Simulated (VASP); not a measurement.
# Co (Pm-3m) in VASP: further runs

The runs below take Co through single point, with r2SCAN.

Everything below comes from runs of VASP 6.6.1. Logs are shortened: lines on timing, memory, paths and dates and some standing lists are left out, and cuts for length are marked.

## (1) The cell of the first run

Symmetry: Pm-3m, No. 221, cubic system. Conventional cell: a = 2.252 Å, b = 2.252 Å, c = 2.252 Å, α = 90.00°, β = 90.00°, γ = 90.00°. Within 3.0 Å of Co (site symmetry m-3m) lie 6 Co at 2.25 Å.

## (2) Single point, r2SCAN

File POSCAR:

```
Co
1.0
    2.2521736835      0.0000000000      0.0000000000
    0.0000000000      2.2521736835      0.0000000000
    0.0000000000      0.0000000000      2.2521736835
Co
1
Direct
    0.0000000000      0.0000000000      0.0000000000
```

File INCAR.step1:

```
SYSTEM = Co
PREC     = Accurate       ! precision mode
ENCUT    = 520            ! plane-wave cutoff, eV
ISMEAR   = -1             ! smearing method
SIGMA    = 0.1            ! smearing width, eV
LREAL    = .FALSE.        ! projectors in reciprocal space
LASPH    = .TRUE.         ! aspherical terms in the spheres
NELM     = 100            ! most SCF steps
NBANDS   = 10             ! bands
GGA      = PE             ! functional
ALGO     = Normal         ! electronic algorithm
EDIFF    = 1E-4           ! SCF threshold, eV
LWAVE    = .TRUE.         ! write WAVECAR
LCHARG   = .FALSE.        ! write CHGCAR
```

File INCAR.step2:

```
SYSTEM = Co
PREC     = Accurate       ! precision mode
ENCUT    = 520            ! plane-wave cutoff, eV
EDIFF    = 1E-7           ! SCF threshold, eV
ISMEAR   = -1             ! smearing method
SIGMA    = 0.1            ! smearing width, eV
LREAL    = .FALSE.        ! projectors in reciprocal space
LASPH    = .TRUE.         ! aspherical terms in the spheres
NELM     = 100            ! most SCF steps
ALGO     = Normal         ! electronic algorithm
ISIF     = 2              ! what is computed and relaxed
LWAVE    = .FALSE.        ! write WAVECAR
LCHARG   = .FALSE.        ! write CHGCAR
METAGGA  = R2SCAN         ! meta-GGA
LMIXTAU  = .TRUE.       
NBANDS   = 10             ! bands
ISTART   = 1
```

File KPOINTS:

```
Automatic mesh
0
G
  16 16 16
  0 0 0
```

Potentials or basis: VASP PAW PBE potentials, release 64 (Co).

Started as:

```
cat potpaw_PBE.64/Co/POTCAR > POTCAR
cp INCAR.step1 INCAR
mpirun -np 1 vasp_std > vasp.out
cp INCAR.step2 INCAR
mpirun -np 1 vasp_std > vasp.out
```

OUTCAR:

```text
SYSTEM = Co
   PREC = Accurate
   ENCUT = 520
   EDIFF = 1E-7
   ISMEAR = -1
   LREAL = .FALSE.
   LASPH = .TRUE.
   NELM = 100
   ISIF = 2
   METAGGA = R2SCAN
   ISTART = 1

 ion  position               nearest neighbor table
   1  0.000  0.000  0.000-

  LATTYP: Found a simple cubic cell.
 ALAT       =     2.2521736835

  Lattice vectors:

 A1 = (   2.2521736835,   0.0000000000,   0.0000000000)
 A2 = (   0.0000000000,   2.2521736835,   0.0000000000)
 A3 = (   0.0000000000,   0.0000000000,   2.2521736835)

Analysis of symmetry for initial positions (statically):
=====================================================================
 Subroutine PRICEL returns:
 Original cell was already a primitive cell.

 Routine SETGRP: Setting up the symmetry group for a
 simple cubic supercell.

 Subroutine GETGRP returns: Found 48 space group operations
 (whereof 48 operations were pure point group operations)
 out of a pool of 48 trial point group operations.

The static configuration has the point symmetry O_h .

Analysis of symmetry for dynamics (positions and initial velocities):
=====================================================================
 Subroutine PRICEL returns:
 Original cell was already a primitive cell.

 Routine SETGRP: Setting up the symmetry group for a
 simple cubic supercell.

 Subroutine GETGRP returns: Found 48 space group operations
 (whereof 48 operations were pure point group operations)
 out of a pool of 48 trial point group operations.

The dynamic configuration has the point symmetry O_h .

 Subroutine INISYM returns: Found 48 space group operations
 (whereof 48 operations are pure point group operations),
 and found     1 'primitive' translations

----------------------------------------------------------------------------------------

                                     Primitive cell

  volume of cell :      11.4237

  direct lattice vectors                    reciprocal lattice vectors
     2.252173684  0.000000000  0.000000000     0.444015489  0.000000000  0.000000000
     0.000000000  2.252173684  0.000000000     0.000000000  0.444015489  0.000000000
     0.000000000  0.000000000  2.252173684     0.000000000  0.000000000  0.444015489

  length of vectors
     2.252173684  2.252173684  2.252173684     0.444015489  0.444015489  0.444015489

[... 75 lines left out ...]
   LASPH  =      T    aspherical Exc in radial PAW
   ENCUT  =  520.0 eV  38.22 Ry    6.18 a.u.   4.19  4.19  4.19*2*pi/ulx,y,z
   NELM   =    100;   NELMIN=  2; NELMDL=  0     # of ELM steps
   EDIFF  = 0.1E-06   stopping-criterion for ELM
   LREAL  =      F    real-space projection
   EDIFFG = 0.1E-05   stopping-criterion for IOM
   NSW    =      0    number of steps for IOM
   IBRION =     -1    ionic relax: 0-MD 1-quasi-New 2-CG
   NFREE  =      0    steps in history (QN), initial steepest desc. (CG)
   ISIF   =      2    stress and relaxation
   ISYM   =      2    0-nonsym 1-usesym 2-fastsym
   POTIM  = 0.5000    time-step for ionic-motion
   TEBEG  =    0.0;   TEEND  =   0.0 temperature during run
   PSTRESS=    0.0 pullay stress
   NELECT =       9.0000    total number of electrons
   NUPDOWN=      -1.0000    fix difference up-down
   EMIN   =  10.00;   EMAX   =-10.00  energy-range for DOS
   EFERMI =   0.00;   METHOD = LEGACY
   ISMEAR =    -1;   SIGMA  =   0.10  broadening in eV -4-tet -1-fermi 0-gaus
   EFERMI_NEDOS =   21; number of points for ismear=-14 and -15
   IALGO  =     38    algorithm
   IMIX   =      4    mixing-type and parameters
     AMIX     =   0.40;   BMIX     =  1.00
     AMIX_MAG =   1.60;   BMIX_MAG =  1.00
  volume/ion in A,a.u.               =      11.42        77.09
  Fermi-wavevector in a.u.,A,eV,Ry     =   1.512007  2.857279 31.105164  2.286165
  Thomas-Fermi vector in A             =   2.621989
   LORBIT       =      0    0 simple, 1 ext, 2 COOP (PROOUT), +10 PAW based schemes
   METAGGA = R2SCAN    functional components
   LHFCALC =     F    Hartree Fock is set to
   AEXX    =    0.0000 exact exchange contribution
   IVDW    =     0    specifies the selected vdW correction
   LEPSILON=     F    determine dielectric tensor
   LRPA    =     F    only Hartree local field effects (RPA)
 non-spin polarized calculation
  energy-cutoff  :      520.00
  volume of cell :       11.42
 maximum number of plane-waves:       320
 NGX is ok and might be reduce to    18
   NGX =  9   NGY =  9   NGZ =  9

 number of electron       8.9999989 magnetization

 Free energy of the ion-electron system (eV)
  ---------------------------------------------------
  ext. energy  EPLUGINS =         0.00000000
  ---------------------------------------------------
  free energy    TOTEN  =       -11.87353406 eV

  energy without entropy =      -11.78542664  energy(sigma->0) =      -11.82948035

 E-fermi :   9.4062     XC(G=0): -14.0374

 val. band max:        9.4041379125   @ k =   0.4375   0.3125   0.1875
 cond. band min:       9.4073157516   @ k =   0.3750   0.1250   0.0625
 fundamental gap:      0.0031778392
 Fermi energy:         9.4061552423

 k-point     1 :       0.0000    0.0000    0.0000
  band No.  band energies     occupation
      1       0.6129      2.00000
      2       5.4627      2.00000
      3       5.4627      2.00000
      4       9.9312      0.01043
      5       9.9312      0.01043
      6       9.9312      0.01043
      7      31.3146      0.00000
      8      31.3146      0.00000
      9      31.3146      0.00000
     10      35.1678      0.00000
[... 287 lines left out ...]
 k-point    24 :       0.5000    0.1250    0.0000
  band No.  band energies     occupation
      1       5.6573      2.00000
      2       6.3907      2.00000
      3       6.7934      2.00000
      4       8.5415      1.99965
      5       9.8596      0.02124
      6      10.0545      0.00305
      7      14.7746      0.00000
      8      32.6218      0.00000
      9      35.6268      0.00000
     10      37.6292      0.00000

 [... further k-points ...]
[... 5 lines left out ...]
  --------------------------------------------------------------------------------------
  -------------------------------------------------------------------------------------
  Total        0.0248765      0.0248765      0.0248765     -0.0000000      0.0000000     -0.0000000
  in kB        3.4889448      3.4889448      3.4889448     -0.0000000      0.0000000     -0.0000000
  external PRESSURE =       3.4889448 kB  Pullay stress =       0.0000000 kB

 VOLUME and BASIS-vectors are now :
 -----------------------------------------------------------------------------
  energy-cutoff  :      520.00
  volume of cell :       11.42
      direct lattice vectors                 reciprocal lattice vectors
     2.252173684  0.000000000  0.000000000     0.444015489  0.000000000  0.000000000
     0.000000000  2.252173684  0.000000000     0.000000000  0.444015489  0.000000000
     0.000000000  0.000000000  2.252173684     0.000000000  0.000000000  0.444015489

 POSITION                                       TOTAL-FORCE (eV/Angst)
 -----------------------------------------------------------------------------------
      0.00000      0.00000      0.00000         0.000000      0.000000      0.000000
 -----------------------------------------------------------------------------------
    total drift:                                0.000000      0.000000     -0.000000

  FREE ENERGIE OF THE ION-ELECTRON SYSTEM (eV)
  ---------------------------------------------------
  free  energy   TOTEN  =       -11.8735340588 eV

  energy  without entropy=      -11.7854266380  energy(sigma->0) =      -11.82948035
```

OUTCAR.step1:

```text
SYSTEM = Co
   PREC = Accurate
   ENCUT = 520
   ISMEAR = -1
   LREAL = .FALSE.
   LASPH = .TRUE.
[... 529 lines left out ...]
 -----------------------------------------------------------------------------------
      0.00000      0.00000      0.00000         0.000000      0.000000      0.000000
 -----------------------------------------------------------------------------------
    total drift:                                0.000000      0.000000     -0.000000

  FREE ENERGIE OF THE ION-ELECTRON SYSTEM (eV)
  ---------------------------------------------------
  free  energy   TOTEN  =        -6.0434034397 eV

  energy  without entropy=       -5.9533230315  energy(sigma->0) =       -5.99836324
```

Wall time 72 s (1 thread of AMD EPYC 7R13 (Zen 3), shared host); peak memory 0.1 GiB.

Results:

- Free energy: -11.8735 eV
- Pressure: 0.3 GPa

Caveat: the PAW data sets were made with another functional, which shifts forces and pressure a little; the run has no spin polarisation. Spin polarisation is off, so any magnetic state and its effect on volume and gap are missing.

## (3) Single point, r2SCAN (volume scaled by 1.04)

File POSCAR:

```
Co
1.0
    2.2818109465      0.0000000000      0.0000000000
    0.0000000000      2.2818109465      0.0000000000
    0.0000000000      0.0000000000      2.2818109465
Co
1
Direct
    0.0000000000      0.0000000000      0.0000000000
```

File INCAR.step1:

```
SYSTEM = Co
  ALGO = Normal
  EDIFF = 1E-4
  ENCUT = 520
  GGA = PE
  ISMEAR = -1
  LASPH = .TRUE.
  LCHARG = .FALSE.
  LREAL = .FALSE.
  LWAVE = .TRUE.
  NBANDS = 10
  NELM = 100
  PREC = Accurate
  SIGMA = 0.1
```

File INCAR.step2:

```
SYSTEM = Co
  ALGO = Normal
  EDIFF = 1E-6
  ENCUT = 520
  ISIF = 2
  ISMEAR = -1
  ISTART = 1
  LASPH = .TRUE.
  LCHARG = .FALSE.
  LMIXTAU = .TRUE.
  LREAL = .FALSE.
  LWAVE = .FALSE.
  METAGGA = R2SCAN
  NBANDS = 10
  NELM = 100
  PREC = Accurate
  SIGMA = 0.1
```

File KPOINTS:

```
k-points
0
G
  16 16 16
  0 0 0
```

Potentials or basis: VASP PAW PBE potentials, release 64 (Co).

Started as:

```
cat potpaw_PBE.64/Co/POTCAR > POTCAR
cp INCAR.step1 INCAR
mpirun -np 1 vasp_std > vasp.out
cp INCAR.step2 INCAR
mpirun -np 1 vasp_std > vasp.out
```

Run time: 72 s. Hardware: 1 thread of AMD EPYC 7R13 (Zen 3), shared host; peak memory 0.1 GiB.

Results (log left out):

```
Free energy : -11.8637 eV
Pressure    : -7.1 GPa
```

Levels at points of the mesh, in eV from the Fermi level:
```tsv
k point	band 1	band 2	band 3	band 4	band 5	band 6	band 7	band 8	band 9
(0.00, 0.00, 0.00)	-8.53	-3.73	-3.73	0.49	0.49	0.49	21.40	21.40	21.40
(0.50, 0.00, 0.00)	-3.99	-3.16	-1.20	-0.85	-0.85	0.61	5.07	25.51	28.74
(0.50, 0.50, 0.00)	-4.56	-2.68	-0.58	-0.58	1.42	5.84	5.84	12.43	13.76
(0.50, 0.50, 0.50)	-3.34	-3.34	-3.34	1.49	1.49	13.46	13.46	13.46	14.30
```

Caveat: the PAW data sets were made with another functional, which shifts forces and pressure a little; the run has no spin polarisation. Spin polarisation is off, so any magnetic state and its effect on volume and gap are missing.
